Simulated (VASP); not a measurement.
# Hg (Pm-3m) in VASP: relaxation of cell and atoms with PBE

Aim: the relaxation of cell and atoms of Hg with PBE.

All numbers are computed with VASP 6.6.1; they aren't measurements. Logs are shortened: lines on timing, memory, paths and dates and some standing lists are left out, and cuts for length are marked.

## (1) The cell of the first run

The structure is cubic, space group Pm-3m (No. 221). The conventional cell has a = 4.745 Å, b = 4.745 Å, c = 4.745 Å, α = 90.00°, β = 90.00°, γ = 90.00°. Within 4.4 Å of Hg (site symmetry 4/mmm) lie 8 Hg at 3.36 Å.

The cell was generated, and may not be a known phase.

## (2) Relaxation of cell and atoms, PBE

The input, INCAR:

```
ALGO = Normal
EDIFF = 1E-7
EDIFFG = -0.01
ENCUT = 550
GGA = PE
GGA_COMPAT = F
IBRION = 2
ISIF = 3
ISMEAR = 0
LASPH = T
LCHARG = F
LREAL = F
LWAVE = F
NELM = 120
NELMIN = 4
NSW = 100
PREC = Accurate
SIGMA = 0.1
```

The input, KPOINTS:

```
k-points
0
Gamma
  10 10 10
```

The input, POSCAR:

```
Hg
1.0
    4.7447780000      0.0000000000      0.0000000000
    0.0000000000      4.7447780000      0.0000000000
    0.0000000000      0.0000000000      4.7447780000
Hg
3
Direct
    0.5000000000      0.0000000000      0.0000000000
    0.0000000000      0.5000000000      0.0000000000
    0.0000000000      0.0000000000      0.5000000000
```

Potentials or basis: VASP PAW PBE potentials, release 64 (Hg_sv_GW).

Launch:

```sh
$ cat potpaw_PBE.64/Hg_sv_GW/POTCAR > POTCAR
$ mpirun -np 1 vasp_std > vasp.out
```

OUTCAR:

```text
EDIFF = 1E-7
   EDIFFG = -0.01
   ENCUT = 550
   GGA = PE
   IBRION = 2
   ISIF = 3
   ISMEAR = 0
   LASPH = T
   LREAL = F
   NELM = 120
   NELMIN = 4
   NSW = 100
   PREC = Accurate

 ion  position               nearest neighbor table
   1  0.500  0.000  0.000-
   2  0.000  0.500  0.000-
   3  0.000  0.000  0.500-

  LATTYP: Found a simple cubic cell.
 ALAT       =     4.7447780000

  Lattice vectors:

 A1 = (   4.7447780000,   0.0000000000,   0.0000000000)
 A2 = (   0.0000000000,   4.7447780000,   0.0000000000)
 A3 = (   0.0000000000,   0.0000000000,   4.7447780000)

Analysis of symmetry for initial positions (statically):
=====================================================================
 Subroutine PRICEL returns:
 Original cell was already a primitive cell.

 Routine SETGRP: Setting up the symmetry group for a
 simple cubic supercell.

 Subroutine GETGRP returns: Found 48 space group operations
 (whereof 48 operations were pure point group operations)
 out of a pool of 48 trial point group operations.

The static configuration has the point symmetry O_h .

Analysis of symmetry for dynamics (positions and initial velocities):
=====================================================================
 Subroutine PRICEL returns:
 Original cell was already a primitive cell.

 Routine SETGRP: Setting up the symmetry group for a
 simple cubic supercell.

 Subroutine GETGRP returns: Found 48 space group operations
 (whereof 48 operations were pure point group operations)
 out of a pool of 48 trial point group operations.

The dynamic configuration has the point symmetry O_h .

 Subroutine INISYM returns: Found 48 space group operations
 (whereof 48 operations are pure point group operations),
 and found     1 'primitive' translations

----------------------------------------------------------------------------------------

                                     Primitive cell

  volume of cell :     106.8188

  direct lattice vectors                    reciprocal lattice vectors
     4.744778000  0.000000000  0.000000000     0.210758016  0.000000000  0.000000000
     0.000000000  4.744778000  0.000000000     0.000000000  0.210758016  0.000000000
     0.000000000  0.000000000  4.744778000     0.000000000  0.000000000  0.210758016

  length of vectors
     4.744778000  4.744778000  4.744778000     0.210758016  0.210758016  0.210758016

  position of ions in fractional coordinates (direct lattice)
     0.500000000  0.000000000  0.000000000
     0.000000000  0.500000000  0.000000000
     0.000000000  0.000000000  0.500000000

  ion indices of the primitive-cell ions
   primitive index   ion index
                 1           1
                 2           2
                 3           3

----------------------------------------------------------------------------------------

 KPOINTS: k-points

Automatic generation of k-mesh.
 Grid dimensions read from file:
 generate k-points for:   10   10   10

 Generating k-lattice:

  Cartesian coordinates                     Fractional coordinates (reciprocal lattice)
     0.021075802  0.000000000  0.000000000     0.100000000  0.000000000  0.000000000
     0.000000000  0.021075802  0.000000000     0.000000000  0.100000000  0.000000000
     0.000000000  0.000000000  0.021075802     0.000000000  0.000000000  0.100000000

  Length of vectors
     0.021075802  0.021075802  0.021075802

  Shift w.r.t. Gamma in fractional coordinates (k-lattice)
     0.000000000  0.000000000  0.000000000

 Subroutine IBZKPT returns following result:
 ===========================================

 Found     56 irreducible k-points:

 Following reciprocal coordinates:
            Coordinates               Weight
  0.000000  0.000000  0.000000      1.000000
  0.100000  0.000000  0.000000      6.000000
  0.200000  0.000000  0.000000      6.000000
  0.300000  0.000000  0.000000      6.000000
  0.400000  0.000000  0.000000      6.000000
  0.500000  0.000000  0.000000      3.000000
[... 16 lines left out ...]
  0.200000  0.100000  0.100000     24.000000
  0.300000  0.100000  0.100000     24.000000
 [... further k-points ...]
   k-points           NKPTS =     56   k-points in BZ     NKDIM =     56   number of bands    NBANDS=     36
   number of dos      NEDOS =    301   number of ions     NIONS =      3
   total plane-waves  NPLWV =  46656
   dimension x,y,z NGX =    36 NGY =   36 NGZ =   36
   dimension x,y,z NGXF=    72 NGYF=   72 NGZF=   72
   ions per type =               3
   NGX,Y,Z   is equivalent  to a cutoff of  12.61, 12.61, 12.61 a.u.
   NGXF,Y,Z  is equivalent  to a cutoff of  25.23, 25.23, 25.23 a.u.
 SYSTEM =  unknown system
   PREC   = accura    normal or accurate (medium, high low for compatibility)
   ISTART =      0    job   : 0-new  1-cont  2-samecut
   ICHARG =      2    charge: 1-file 2-atom 10-const
   ISPIN  =      1    spin polarized calculation?
   LNONCOLLINEAR =      F non collinear calculations
   LSORBIT =      F    spin-orbit coupling
   LASPH  =      T    aspherical Exc in radial PAW
   ENCUT  =  550.0 eV  40.42 Ry    6.36 a.u.   9.07  9.07  9.07*2*pi/ulx,y,z
   NELM   =    120;   NELMIN=  4; NELMDL= -5     # of ELM steps
   EDIFF  = 0.1E-06   stopping-criterion for ELM
   LREAL  =      F    real-space projection
   EDIFFG = -.1E-01   stopping-criterion for IOM
   NSW    =    100    number of steps for IOM
   IBRION =      2    ionic relax: 0-MD 1-quasi-New 2-CG
   NFREE  =      1    steps in history (QN), initial steepest desc. (CG)
   ISIF   =      3    stress and relaxation
   ISYM   =      2    0-nonsym 1-usesym 2-fastsym
   POTIM  = 0.5000    time-step for ionic-motion
   TEBEG  =    0.0;   TEEND  =   0.0 temperature during run
   PSTRESS=    0.0 pullay stress
   NELECT =      60.0000    total number of electrons
   NUPDOWN=      -1.0000    fix difference up-down
   EMIN   =  10.00;   EMAX   =-10.00  energy-range for DOS
   EFERMI =   0.00;   METHOD = LEGACY
   ISMEAR =     0;   SIGMA  =   0.10  broadening in eV -4-tet -1-fermi 0-gaus
   EFERMI_NEDOS =   21; number of points for ismear=-14 and -15
   IALGO  =     38    algorithm
   IMIX   =      4    mixing-type and parameters
     AMIX     =   0.40;   BMIX     =  1.00
     AMIX_MAG =   1.60;   BMIX_MAG =  1.00
  volume/ion in A,a.u.               =      35.61       240.28
  Fermi-wavevector in a.u.,A,eV,Ry     =   1.350753  2.552553 24.824296  1.824534
  Thomas-Fermi vector in A             =   2.478232
   LORBIT       =      0    0 simple, 1 ext, 2 COOP (PROOUT), +10 PAW based schemes
   GGA     = PE    functional components
   LHFCALC =     F    Hartree Fock is set to
   AEXX    =    0.0000 exact exchange contribution
   IVDW    =     0    specifies the selected vdW correction
   LEPSILON=     F    determine dielectric tensor
   LRPA    =     F    only Hartree local field effects (RPA)
 conjugate gradient relaxation of ions
 non-spin polarized calculation
 Gauss-broadening in eV      SIGMA  =   0.10
  energy-cutoff  :      550.00
  volume of cell :      106.82
 maximum number of plane-waves:      3178
   NGX = 19   NGY = 19   NGZ = 19

--------------------------------------- Ionic step        1  -------------------------------------------

 number of electron      60.0000048 magnetization

 Free energy of the ion-electron system (eV)
  ---------------------------------------------------
  ext. energy  EPLUGINS =         0.00000000
  ---------------------------------------------------
  free energy    TOTEN  =        -0.49847063 eV

  energy without entropy =       -0.49767240  energy(sigma->0) =       -0.49807152

------------------------ aborting loop because EDIFF is reached ----------------------------------------

  FORCE on cell =-STRESS in cart. coord.  units (eV):
  Direction    XX          YY          ZZ          XY          YZ          ZX
  --------------------------------------------------------------------------------------
  -------------------------------------------------------------------------------------
  Total       -0.1334064     -0.1334064     -0.1334064      0.0000000     -0.0000000      0.0000000
  in kB       -2.0009658     -2.0009658     -2.0009658      0.0000000     -0.0000000      0.0000000
  external PRESSURE =      -2.0009658 kB  Pullay stress =       0.0000000 kB
[... 59 lines left out ...]
  energy  without entropy=       -0.4984816202  energy(sigma->0) =       -0.49882331

--------------------------------------- Ionic step        3  -------------------------------------------

 number of electron      60.0000027 magnetization

 Free energy of the ion-electron system (eV)
  ---------------------------------------------------
  ext. energy  EPLUGINS =         0.00000000
  ---------------------------------------------------
  free energy    TOTEN  =        -0.49968781 eV

  energy without entropy =       -0.49899960  energy(sigma->0) =       -0.49934370

 E-fermi :   2.7018     XC(G=0):  -8.8917

 val. band max:        2.5525083171   @ k =   0.5000   0.1000   0.0000
 cond. band min:       2.7643587210   @ k =   0.0000   0.0000   0.0000
 fundamental gap:      0.2118504039
 Fermi energy:         2.7017528581

 k-point     1 :       0.0000    0.0000    0.0000
  band No.  band energies     occupation
      1    -111.8454      2.00000
      2    -111.8448      2.00000
      3    -111.8448      2.00000
      4     -60.1934      2.00000
      5     -60.1934      2.00000
      6     -60.1934      2.00000
[... 925 lines left out ...]
     35       8.2752      0.00000
     36       9.7708      0.00000

 [... further k-points ...]

------------------------ aborting loop because EDIFF is reached ----------------------------------------

  FORCE on cell =-STRESS in cart. coord.  units (eV):
  Direction    XX          YY          ZZ          XY          YZ          ZX
  --------------------------------------------------------------------------------------
  -------------------------------------------------------------------------------------
  Total       -0.0069690     -0.0069690     -0.0069690      0.0000000     -0.0000000      0.0000000
  in kB       -0.1064278     -0.1064278     -0.1064278      0.0000000     -0.0000000      0.0000000
  external PRESSURE =      -0.1064278 kB  Pullay stress =       0.0000000 kB
[... 18 lines left out ...]
  FREE ENERGIE OF THE ION-ELECTRON SYSTEM (eV)
  ---------------------------------------------------
  free  energy   TOTEN  =        -0.4996878087 eV

  energy  without entropy=       -0.4989995985  energy(sigma->0) =       -0.49934370

 reached required accuracy - stopping structural energy minimisation
```

Run time: 4.1 min. Hardware: 1 thread of Intel Xeon 6975P-C (Granite Rapids), shared host; peak memory 0.35 GiB.

Results:

```yaml
Free_energy: -0.4997 eV
Relaxed_volume: 34.97 Å³/atom
Relaxed_cell: a = 4.716 Å, b = 4.716 Å, c = 4.716 Å, α = 90.00°, β = 90.00°, γ = 90.00°
Space_group_after_relaxing_to_0.1_Å: Pm-3m (No. 221)
Energy_gained_by_relaxing: 0.4 meV/atom
Ionic_steps: 3
Pressure_after_relaxing: 0.0 GPa
Band_gap_on_the_k_mesh: zero (bands 30 and 31 overlap by 1.20 eV)
```

Step by step:
```csv
step,energy change (eV),largest force (eV/Å),pressure (GPa),volume (Å³)
1,0.0000,0.0000,-0.20,106.82
2,-0.0007,0.0000,-0.13,106.13
3,-0.0012,0.0000,-0.01,104.91
```

Final structure:
```xyz
3
Lattice="4.7164 0.0000 0.0000 0.0000 4.7164 0.0000 0.0000 0.0000 4.7164" Properties=species:S:1:pos:R:3 pbc="T T T"
Hg    2.3582    0.0000    0.0000
Hg    0.0000    2.3582    0.0000
Hg    0.0000    0.0000    2.3582
```

Caveat: spin-orbit coupling is left out, which moves the levels of the heavy elements.

The gap in the log of VASP goes by the Fermi energy; the results here count the filled bands.